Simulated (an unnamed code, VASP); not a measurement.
# One calculation of Nb, two programs

The input INCAR:

```
PREC     = Accurate       # precision mode
ENCUT    = 520            # plane-wave cutoff, eV
EDIFF    = 1E-7           # SCF threshold, eV
ISMEAR   = -1             # smearing method
SIGMA    = 0.1            # smearing width, eV
LREAL    = F              # projectors in reciprocal space
LASPH    = T              # aspherical terms in the spheres
NELM     = 100            # most SCF steps
ALGO     = Normal         # electronic algorithm
ISIF     = 2              # what is computed and relaxed
LWAVE    = F              # write WAVECAR
LCHARG   = F              # write CHGCAR
GGA      = CA             # functional
NBANDS   = 20             # bands
```

Contents of KPOINTS:

```
Automatic mesh
0
Gamma
  11 11 11
```

File POSCAR:

```
Nb
1.0
    0.0000000000      2.8782938612      2.8782938612
    2.8782938612      0.0000000000      2.8782938612
    2.8782938612      2.8782938612      0.0000000000
Nb
2
Direct
    0.1250000000      0.1250000000      0.1250000000
    0.8750000000      0.8750000000      0.8750000000
```

Input for the unnamed code:

```yaml
crystal:
  lattice:
    - [0.0, 2.8782938612, 2.8782938612]
    - [2.8782938612, 0.0, 2.8782938612]
    - [2.8782938612, 2.8782938612, 0.0]
  atoms:
    - { symbol: Nb, position: [0.125, 0.125, 0.125] }
    - { symbol: Nb, position: [0.875, 0.875, 0.875] }
hamiltonian:
  xc: lda
  pseudopotentials:
    kind: paw
    paw:
      Nb: "pseudopotentials/Nb.paw"
basis:
  ecutwfc: 420
  fft_grid_basis: typed
kpoints:
  mp_grid: { grid: [11, 11, 11], shift: [0, 0, 0] }
magnetization:
  spin_polarized: false
scf:
  occupations: { method: fermi_dirac, width: 0.1 }
  lower_state_search: "off"
output:
  stress: true
```

Alike in both runs: task single point; functional LDA; k mesh 11 × 11 × 11; occupations fermi-dirac, width 0.1 eV; no spin polarisation.

```csv
,VASP,unnamed code
version,VASP 6.6.1,unnamed code
potentials or method,"VASP PAW LDA potentials, release 64 (Nb_sv), cutoff 520 eV","plane waves (420 eV) with PAW, scalar-relativistic"
valence electrons in the cell,26,26
```

VASP gave:

```
pressure (GPa) : 0.1
```

Task: Which values does the unnamed code return?

Result: Pressure (GPa): 0.0.

LDA's correlation is that of Perdew and Zunger in VASP and of Perdew and Wang (1992) in the unnamed code.

Time and hardware:

- unnamed code: 1.1 s of wall time on 2 threads of an Arm Neoverse V1.

Each run was timed once on a host shared with other jobs, which can slow it. A run may also have computed things that aren't shown. The unnamed code was a development build.
